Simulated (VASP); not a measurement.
# SnO2 in VASP: single point with PBEsol

Aim: the single point of SnO2 with PBEsol.

Program: VASP 6.6.1. These are calculated values, not measurements. Logs are shortened: lines on timing, memory, paths and dates and some standing lists are left out, and cuts for length are marked.

**1. The cell of the first run**

The cell holds a slab with vacuum, 12 atoms: a = 4.738 Å, b = 3.187 Å, c = 20.562 Å, α = 90.00°, β = 90.00°, γ = 90.00°.

**2. Single point, PBEsol**

Contents of INCAR:

```
SYSTEM = SnO2
ALGO = Normal ; DIPOL = 0.5 0.5 0.503
EDIFF = 1E-6 ; ENCUT = 520
GGA = PS ; GGA_COMPAT = .False.
IDIPOL = 3 ; ISIF = 2
ISMEAR = 1 ; LASPH = .True.
LCHARG = .False. ; LDIPOL = .True.
LREAL = .False. ; LWAVE = .False.
NBANDS = 64 ; NELM = 120
NELMDL = -8 ; PREC = Accurate
SIGMA = 0.1
```

Contents of KPOINTS:

```
k-points
0
Gamma
  4 6 1
  0 0 0
```

Contents of POSCAR:

```
SnO2
1.0
    4.7380000000      0.0000000000      0.0000000000
    0.0000000000      3.1865000000      0.0000000000
    0.0000000000      0.0000000000     20.5620398000
Sn O
4 8
Direct
    0.0000000000      0.0000000000      0.2917998437
    0.5000000000      0.5000000000      0.4070121487
    0.0000000000      0.0000000000      0.5222244536
    0.5000000000      0.5000000000      0.6374367586
    0.3071000000      0.0000000000      0.3625632414
    0.8071000000      0.5000000000      0.3362487510
    0.6929000000      0.0000000000      0.4514610559
    0.1929000000      0.5000000000      0.4777755464
    0.3071000000      0.0000000000      0.5929878513
    0.8071000000      0.5000000000      0.5666733609
    0.6929000000      0.0000000000      0.6818856658
    0.1929000000      0.5000000000      0.7082001563
```

Potentials or basis: VASP PAW PBE potentials, release 64 (Sn_d, O).

Started as:

```console
$ cat potpaw_PBE.64/Sn_d/POTCAR potpaw_PBE.64/O/POTCAR > POTCAR
$ mpirun -np 1 vasp_std > vasp.out
```

OUTCAR:

```text
SYSTEM = SnO2
   EDIFF = 1E-6
   ENCUT = 520
   GGA = PS
   ISIF = 2
   ISMEAR = 1
   LASPH = .True.
   LREAL = .False.
   NELM = 120
   NELMDL = -8
   PREC = Accurate

 ion  position               nearest neighbor table
   1  0.000  0.000  0.292-   6 2.05   6 2.05   5 2.06   2 3.71   2 3.71   2 3.71   2 3.71
   2  0.500  0.500  0.407-   7 2.05   7 2.05   5 2.05   5 2.05   6 2.06   8 2.06   3 3.71   3 3.71
                             3 3.71   3 3.71   1 3.71   1 3.71   1 3.71   1 3.71
   3  0.000  0.000  0.522-   8 2.05   8 2.05  10 2.05  10 2.05   9 2.06   7 2.06   2 3.71   2 3.71
                             2 3.71   2 3.71   4 3.71   4 3.71   4 3.71   4 3.71
   4  0.500  0.500  0.637-  11 2.05  11 2.05   9 2.05   9 2.05  12 2.06  10 2.06   3 3.71   3 3.71
                             3 3.71   3 3.71
   5  0.307  0.000  0.363-   2 2.05   2 2.05   1 2.06
   6  0.807  0.500  0.336-   1 2.05   1 2.05   2 2.06
   7  0.693  0.000  0.451-   2 2.05   2 2.05   3 2.06
   8  0.193  0.500  0.478-   3 2.05   3 2.05   2 2.06
   9  0.307  0.000  0.593-   4 2.05   4 2.05   3 2.06
  10  0.807  0.500  0.567-   3 2.05   3 2.05   4 2.06
  11  0.693  0.000  0.682-   4 2.05   4 2.05
  12  0.193  0.500  0.708-   4 2.06

  LATTYP: Found a simple orthorhombic cell.
 ALAT       =     3.1865000000
 B/A-ratio  =     1.4868978503
 C/A-ratio  =     6.4528604425

  Lattice vectors:

 A1 = (   0.0000000000,  -3.1865000000,   0.0000000000)
 A2 = (   4.7380000000,   0.0000000000,   0.0000000000)
 A3 = (   0.0000000000,   0.0000000000,  20.5620398000)

Analysis of symmetry for initial positions (statically):
=====================================================================
 Subroutine PRICEL returns:
 Original cell was already a primitive cell.

 Routine SETGRP: Setting up the symmetry group for a
 simple orthorhombic supercell.

 Subroutine GETGRP returns: Found  2 space group operations
 (whereof  2 operations were pure point group operations)
 out of a pool of  8 trial point group operations.

The static configuration has the point symmetry C_1h.

Analysis of symmetry for dynamics (positions and initial velocities):
=====================================================================
 Subroutine PRICEL returns:
 Original cell was already a primitive cell.

 Routine SETGRP: Setting up the symmetry group for a
 simple orthorhombic supercell.

 Subroutine GETGRP returns: Found  2 space group operations
 (whereof  2 operations were pure point group operations)
 out of a pool of  8 trial point group operations.

[... 128 lines left out ...]
  volume/ion in A,a.u.               =      25.87       174.58
  Fermi-wavevector in a.u.,A,eV,Ry     =   1.137001  2.148621 17.589224  1.292772
  Thomas-Fermi vector in A             =   2.273706
   LORBIT       =      0    0 simple, 1 ext, 2 COOP (PROOUT), +10 PAW based schemes
   GGA     = PS    functional components
   LHFCALC =     F    Hartree Fock is set to
   AEXX    =    0.0000 exact exchange contribution
   IVDW    =     0    specifies the selected vdW correction
   LEPSILON=     F    determine dielectric tensor
   LRPA    =     F    only Hartree local field effects (RPA)
 non-spin polarized calculation
 Methfessel and Paxton  Order N= 1 SIGMA  =   0.10
  energy-cutoff  :      520.00
  volume of cell :      310.44
 maximum number of plane-waves:      8392
 NGX is ok and might be reduce to    36

 dipolmoment           0.000000      0.000000     -0.156859 electrons x Angstroem

 number of electron     103.9999985 magnetization

 dipolmoment           0.000000      0.000000      0.353658 electrons x Angstroem

 Free energy of the ion-electron system (eV)
  ---------------------------------------------------
  ext. energy  EPLUGINS =         0.00000000
  ---------------------------------------------------
  free energy    TOTEN  =       -72.17929570 eV

  energy without entropy =      -72.18295785  energy(sigma->0) =      -72.18051642

 E-fermi :  -1.0477     XC(G=0):  -6.1629

 val. band max:       -1.0595468260   @ k =   0.5000   0.5000   0.0000
 cond. band min:      -0.9945950583   @ k =   0.5000   0.0000   0.0000
 fundamental gap:      0.0649517676
 Fermi energy:        -1.0477452239

 k-point     1 :       0.0000    0.0000    0.0000
  band No.  band energies     occupation
      1     -22.5876      2.00000
      2     -21.9611      2.00000
      3     -21.8450      2.00000
      4     -21.7045      2.00000
      5     -21.6509      2.00000
      6     -21.5377      2.00000
[... 793 lines left out ...]
     63       8.1672      0.00000
     64       8.6188      0.00000

------------------------ aborting loop because EDIFF is reached ----------------------------------------

 vacuum level on the upper side and lower side of the slab       (xc-potential included)         1.896        -2.264

  FORCE on cell =-STRESS in cart. coord.  units (eV):
  Direction    XX          YY          ZZ          XY          YZ          ZX
  --------------------------------------------------------------------------------------
  -------------------------------------------------------------------------------------
  Total        2.9698327      6.3798322      5.2236963      0.0000000      0.0000000      0.2242760
  in kB       15.3273611     32.9264312     26.9595928      0.0000000      0.0000000      1.1574924
  external PRESSURE =      25.0711284 kB  Pullay stress =       0.0000000 kB

 VOLUME and BASIS-vectors are now :
 -----------------------------------------------------------------------------
  energy-cutoff  :      520.00
  volume of cell :      310.44
      direct lattice vectors                 reciprocal lattice vectors
     4.738000000  0.000000000  0.000000000     0.211059519  0.000000000  0.000000000
     0.000000000  3.186500000  0.000000000     0.000000000  0.313823945  0.000000000
     0.000000000  0.000000000 20.562039800     0.000000000  0.000000000  0.048633307

 POSITION                                       TOTAL-FORCE (eV/Angst)
 -----------------------------------------------------------------------------------
      0.00000      0.00000      6.00000         0.264514      0.000000     -0.794505
      2.36900      1.59325      8.36900        -0.006517      0.000000      1.226832
      0.00000      0.00000     10.73800         0.130697      0.000000      0.915541
      2.36900      1.59325     13.10700         0.169731      0.000000      1.009012
      1.45504      0.00000      7.45504        -0.101956      0.000000     -0.510494
      3.82404      1.59325      6.91396        -0.429191      0.000000      0.016200
      3.28296      0.00000      9.28296         0.064988      0.000000     -0.241323
      0.91396      1.59325      9.82404         0.356138      0.000000     -0.712327
      1.45504      0.00000     12.19304        -0.554338      0.000000     -1.006299
      3.82404      1.59325     11.65196        -0.005775      0.000000     -0.311580
      3.28296      0.00000     14.02096         0.206001      0.000000      0.472400
      0.91396      1.59325     14.56204        -0.094291      0.000000     -0.063457
 -----------------------------------------------------------------------------------
    total drift:                                0.000084      0.000000      0.006235

  FREE ENERGIE OF THE ION-ELECTRON SYSTEM (eV)
  ---------------------------------------------------
  free  energy   TOTEN  =       -72.1792956984 eV

  energy  without entropy=      -72.1829578501  energy(sigma->0) =      -72.18051642

 vacuum level on the upper side and lower side of the slab         8.254         3.979
```

OSZICAR:

```text
N       E                     dE             d eps       ncg     rms          rms(c)
DAV:   1     0.145437551700E+04    0.14544E+04   -0.49633E+04  1784   0.197E+03
DAV:   2     0.195118901608E+03   -0.12593E+04   -0.12123E+04  1760   0.609E+02
DAV:   3    -0.639315513073E+02   -0.25905E+03   -0.25491E+03  1736   0.244E+02
[... 46 lines left out ...]
DAV:  50    -0.721792892043E+02   -0.20354E-05   -0.30757E-06  1208   0.153E-02    0.693E-03
DAV:  51    -0.721792905779E+02   -0.13736E-05   -0.97653E-07  1112   0.566E-03    0.799E-03
DAV:  52    -0.721792919087E+02   -0.13308E-05   -0.59852E-07  1088   0.680E-03    0.674E-03
DAV:  53    -0.721792949092E+02   -0.30004E-05   -0.87561E-07  1048   0.548E-03    0.751E-03
DAV:  54    -0.721792956984E+02   -0.78926E-06   -0.13011E-06  1160   0.121E-02
   1 F= -.72179296E+02 E0= -.72180516E+02  d E =0.366215E-02
```

Wall time 13 min (1 thread of Oxide Virtual Turin-like, shared host); peak memory 0.41 GiB.

What came out:

- Free energy: -72.1793 eV
- Largest force: 1.227 eV/Å
- Band gap on the k mesh: zero (bands 52 and 53 overlap by 0.22 eV)

Forces in eV/Å, atoms in the order of the input:
```
Sn   0.265  0.000 -0.795
Sn  -0.007  0.000  1.227
Sn   0.131  0.000  0.916
Sn   0.170  0.000  1.009
O   -0.102  0.000 -0.510
O   -0.429  0.000  0.016
O    0.065  0.000 -0.241
O    0.356  0.000 -0.712
O   -0.554  0.000 -1.006
O   -0.006  0.000 -0.312
O    0.206  0.000  0.472
O   -0.094  0.000 -0.063
```

Caveat: the PAW data sets were made with another functional, which shifts forces and pressure a little; spin-orbit coupling is left out, which moves the levels of the heavy elements.

The gap in the log of VASP goes by the Fermi energy; the results here count the filled bands.